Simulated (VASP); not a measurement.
Na3LaO3: single point with PBE

The system is Na3LaO3.

```
Na La O
1.0
     4.89401    0.00000    0.00000
     0.00000    4.89401    0.00000
     0.00000    0.00000    4.89401
Na La O
3 1 3
Direct
  0.00000 0.50000 0.00000
  0.00000 0.00000 0.50000
  0.50000 0.00000 0.00000
  0.50000 0.50000 0.50000
  0.50000 0.00000 0.50000
  0.50000 0.50000 0.00000
  0.00000 0.50000 0.50000
```

The cell was generated, and may not be a known phase.

- Program: VASP 6.6.1
- Task: single point
- Functional: PBE
- Potentials or basis: VASP PAW PBE potentials, release 64 (Na_pv, La, O)
- Cutoff: 600 eV
- k mesh: 4 × 4 × 4
- Occupations: gaussian, width 0.1 eV
- Spin: no spin polarisation
- Dipole correction: no
- Further INCAR settings: ALGO = Normal; EDIFF = 1e-06; NBANDS = 34

```
Pressure               : 0.0 GPa
Band gap on the k mesh : 1.01 eV
```

Levels at points of the mesh, in eV from the valence-band top:
```
           k point  band 23  band 24  band 25  band 26  band 27  band 28
(0.00, 0.00, 0.00)     0.00     0.00     0.00     1.01     4.67     4.67
(0.50, 0.00, 0.00)    -1.07     0.00     0.00     2.80     4.28     4.91
(0.50, 0.50, 0.00)    -1.39    -0.50     0.00     3.17     5.11     5.27
(0.50, 0.50, 0.50)    -0.51    -0.51    -0.51     2.44     5.44     5.44
```

Wall time 57 s on 1 thread of Intel Xeon 8481C, with other jobs on the host, peak memory 0.27 GiB.

Caveat: spin-orbit coupling is left out, which moves the levels of the heavy elements.
